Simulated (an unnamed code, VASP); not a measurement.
# Two plane-wave programs on Ti

```xyz
1
Lattice="0.0000 2.1093 2.1093 2.1093 0.0000 2.1093 2.1093 2.1093 0.0000" Properties=species:S:1:pos:R:3 pbc="T T T"
Ti    0.0000    0.0000    0.0000
```

Alike in both runs: task single point; functional PBE; k mesh 20 × 20 × 20; occupations gaussian, width 0.15 eV; no spin polarisation.

```csv
,VASP,unnamed code
version,VASP 6.6.1,unnamed code
potentials or method,"VASP PAW PBE potentials, release 64 (Ti_sv)","scalar-relativistic, plane waves, PAW"
plane-wave cutoff (eV),520,520
valence electrons in the cell,12,12
```

|  | VASP | unnamed code | unnamed code less VASP |
| --- | --- | --- | --- |
| gap on the k mesh at the Fermi level (eV) | none | none | - |
| pressure (GPa) | -7.4 | -7.2 | +0.18 |

A gap of «none» marks a metal or a gap that the smearing closes.

Cost of the runs:

- unnamed code: 6.9 s of wall time on 1 thread of an Arm Neoverse N1, started by `dft run input.yaml --threads 1 --pin off --max-ram 2048MiB --backend cpu --events-out ev --progress --plain --runs-dir out`.

Each time is that of a single run on a host shared with other jobs, which can slow it. A run may also have computed things that aren't shown. The unnamed code was a development build. These times show the scale of the cost.
